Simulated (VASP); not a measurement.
Runs of VASP 6.6.1 on Au. The structure is that of space group Fm-3m (No. 225), or close to it. The cells are those of the table. 

| cell | gap on the mesh (eV) | pressure (GPa) |
| --- | --- | --- |
| a = 2.880 Å, angles 60.0°, 1 atom | none | 10.0 |
| a = 2.959 Å, angles 60.0°, 1 atom | none | -2.8 |
| a = 2.997 Å, angles 60.0°, 1 atom | none | (b) |
| a = 2.920 Å, angles 60.0°, 1 atom | none | 2.7 |
| a = 2.940 Å, angles 60.0°, 1 atom | none | (a) |

Alike in all rows: task single point; level PBE; potentials or basis VASP PAW PBE potentials, release 64 (Au); no spin polarisation; k mesh 14 × 14 × 14; cutoff (eV) 520; smearing fermi-dirac 0.03 eV.

Q: Fill in the values left out.

A: (a) -0.3; (b) -6.9.

Caveats: spin-orbit coupling is left out, which moves the levels of the heavy elements.

A k mesh can miss the band edges, and the runs leave out spin-orbit coupling on Au.

A gap of «none» marks levels without a gap at the run's occupations.

Cost: 5 timed runs behind this (PBE single point) took 39 to 43 s of wall time each (median 42 s), on one MPI rank of AMD EPYC 7R13. Launch command: `mpirun -np 1 vasp_std > vasp.out`. The hosts were shared with other jobs, which can slow a run.
